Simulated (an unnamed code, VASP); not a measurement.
**One calculation of RbAl2, two programs**

The input INCAR:

```
SYSTEM = RbAl2
ALGO     = Normal         ! electronic algorithm
EDIFF    = 1E-6           ! SCF threshold, eV
EDIFFG   = -0.04          ! ionic threshold
ENCUT    = 600            ! plane-wave cutoff, eV
GGA      = PE             ! functional
IBRION   = 2              ! ionic algorithm
ISIF     = 3              ! what is computed and relaxed
ISMEAR   = 0              ! smearing method
LASPH    = .TRUE.         ! aspherical terms in the spheres
LCHARG   = .FALSE.        ! write CHGCAR
LREAL    = .FALSE.        ! projectors in reciprocal space
LWAVE    = .FALSE.        ! write WAVECAR
NELM     = 60             ! most SCF steps
NSW      = 90             ! ionic steps
PREC     = Accurate       ! precision mode
SIGMA    = 0.1            ! smearing width, eV
```

File KPOINTS:

```
k-points
0
G
  6 6 2
  0 0 0
```

The input POSCAR:

```
RbAl2
1.0
    3.4102684542      0.0000000000      0.0000000000
   -1.7051342271      2.9533791151      0.0000000000
    0.0000000000      0.0000000000     13.2645458400
Rb Al
2 4
Direct
    0.3333333333      0.6666666667      0.2500000000
    0.6666666667      0.3333333333      0.7500000000
    0.3333333333      0.6666666667      0.6275000000
    0.6666666667      0.3333333333      0.1275000000
    0.3333333333      0.6666666667      0.8725000000
    0.6666666667      0.3333333333      0.3725000000
```

Input for the unnamed code:

```yaml
crystal:
  lattice:
    - [3.4102684542, 0.0, 0.0]
    - [-1.7051342271, 2.9533791151, 0.0]
    - [0.0, 0.0, 13.26454584]
  atoms:
    - { symbol: Rb, position: [0.3333333333, 0.6666666667, 0.25] }
    - { symbol: Rb, position: [0.6666666667, 0.3333333333, 0.75] }
    - { symbol: Al, position: [0.3333333333, 0.6666666667, 0.6275] }
    - { symbol: Al, position: [0.6666666667, 0.3333333333, 0.1275] }
    - { symbol: Al, position: [0.3333333333, 0.6666666667, 0.8725] }
    - { symbol: Al, position: [0.6666666667, 0.3333333333, 0.3725] }
basis:
  ecutwfc: 420
kpoints:
  mp_grid: { grid: [6, 6, 2] }
hamiltonian:
  xc: pbe
scf:
  occupations: { method: gaussian, width: 0.1 }
  lower_state_search: "off"
output:
  forces: true
  stress: true
  eigenvalues: true
relax:
  adjacent_minimum: "off"
  f_tol: 0.04
  max_steps: 70
  cell: { stress_tol: 0.4 }
```

Alike in both runs: task relaxation of cell and atoms; functional PBE; k mesh 6 × 6 × 2; occupations gaussian, width 0.1 eV; no spin polarisation.

|  | VASP | unnamed code |
| --- | --- | --- |
| version | VASP 6.6.1 | unnamed code |
| potentials or method | VASP PAW PBE potentials, release 64 (Rb_sv, Al) | scalar-relativistic, plane waves, PAW |
| plane-wave cutoff (eV) | 600 | 420 |
| valence electrons in the cell | 30 | 30 |

VASP gave:

| Quantity | Value |
| --- | --- |
| gap on the k mesh at the Fermi level, each at its own relaxed structure (eV) | none |
| relaxed volume (Å³/atom) | 26.07 |
| relaxed length of the cell vector where the two differ most in proportion (Å) | 3.281 |

Q: Which values does the unnamed code return?

A: gap on the k mesh at the Fermi level, each at its own relaxed structure (eV): none; relaxed volume (Å³/atom): 26.01; relaxed length of the cell vector where the two differ most in proportion (Å): 3.275.

A gap of «none» marks a metal or a gap that the smearing closes.

Noted on VASP's run: the volume moved by over 15 %.

Time and hardware:

|  | unnamed code | VASP |
| --- | --- | --- |
| wall time | 37 s | not given |
| run on | 1 thread | 1 core |
| processor | Arm Neoverse V1 | Intel Xeon 6975P-C (Granite Rapids) |
| launch command | `dft run input.yaml --threads 1 --pin off --max-ram 2560MiB --backend cpu --events-out ev --progress --plain --runs-dir out` | `mpirun -np 1 vasp_std > vasp.out` |

Each run was timed once on a host shared with other jobs, which can slow it. The unnamed code's time covers its whole relaxation, of 13 steps. The unnamed code was a development build.
